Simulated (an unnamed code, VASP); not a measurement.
## One calculation of BN, two programs

POSCAR

```
BN
1.0
    2.5009753125      0.0000000000      0.0000000000
   -1.2504876563      2.1659081548      0.0000000000
    0.0000000000      0.0000000000      6.8741616654
B N
2 2
Direct
    0.3333333333      0.6666666667      0.2500000000
    0.6666666667      0.3333333333      0.7500000000
    0.3803911644      0.5381022814      0.7500000000
    0.6666666667      0.3333333333      0.2500000000
```

INCAR.step1

```
PREC = Accurate
ENCUT = 520
ISMEAR = 0
SIGMA = 0.05
LREAL = F
LASPH = T
NELM = 100
NBANDS = 16
GGA = PE
ALGO = Normal
EDIFF = 1E-4
LWAVE = T
LCHARG = F
```

The input INCAR.step2:

```
PREC = Accurate
ENCUT = 520
EDIFF = 1E-6
ISMEAR = 0
SIGMA = 0.05
LREAL = F
LASPH = T
NELM = 100
ALGO = Normal
ISIF = 2
LWAVE = F
LCHARG = T
METAGGA = R2SCAN
LMIXTAU = T
LELF = T
LVHAR = T
NBANDS = 16
ISTART = 1
```

Contents of KPOINTS:

```
regular mesh
0
Gamma
  12 12 4
```

Input for the unnamed code:

```yaml
crystal:
  lattice:
    - [2.5009753125, 0.0, 0.0]
    - [-1.2504876563, 2.1659081548, 0.0]
    - [0.0, 0.0, 6.8741616654]
  atoms:
    - { symbol: B, position: [0.3333333333, 0.6666666667, 0.25] }
    - { symbol: B, position: [0.6666666667, 0.3333333333, 0.75] }
    - { symbol: "N", position: [0.3803911644, 0.5381022814, 0.75] }
    - { symbol: "N", position: [0.6666666667, 0.3333333333, 0.25] }
basis:
  ecutwfc: 500
kpoints:
  mp_grid: { grid: [12, 12, 4] }
hamiltonian:
  xc: r2scan
scf:
  occupations: { method: gaussian, width: 0.05 }
output:
  forces: true
  stress: true
  eigenvalues: true
```

Alike in both runs: task single point; functional r2SCAN; k mesh 12 × 12 × 4; occupations gaussian, width 0.05 eV; no spin polarisation.

|  | VASP | unnamed code |
| --- | --- | --- |
| version | VASP 6.6.1 | unnamed code |
| potentials or method | VASP PAW PBE potentials, release 64 (B, N) | scalar-relativistic, plane waves, PAW |
| plane-wave cutoff (eV) | 520 | 500 |
| valence electrons in the cell | 16 | 16 |

```csv
,VASP,unnamed code,unnamed code less VASP
gap on the k mesh at the Fermi level (eV),3.05,3.05,0.000
least direct gap on the mesh (eV),3.78,3.81,+0.029
rms of the force components (eV/Å),14.100,13.800,-0.2997
```

VASP's potentials were made for PBE, not for r2SCAN. Atom by atom the forces differ by 0.301 eV/Å (rms over components).

How long it took:

|  | unnamed code | VASP |
| --- | --- | --- |
| wall time | 13 s | not given |
| run on | 1 thread | 1 core |
| processor | Intel Xeon Platinum 8488C (Sapphire Rapids) | Intel Xeon 6975P-C (Granite Rapids) |
| launch command | `dft run input.yaml --threads 1 --pin off --max-ram 2560MiB --backend cpu --events-out ev --progress --plain --runs-dir out` | `mpirun -np 1 vasp_std > vasp.out` |

Each run was timed once on a shared host, so it is rough. A run may also have computed things that aren't shown. The unnamed code was a development build. These times show the scale of the cost.
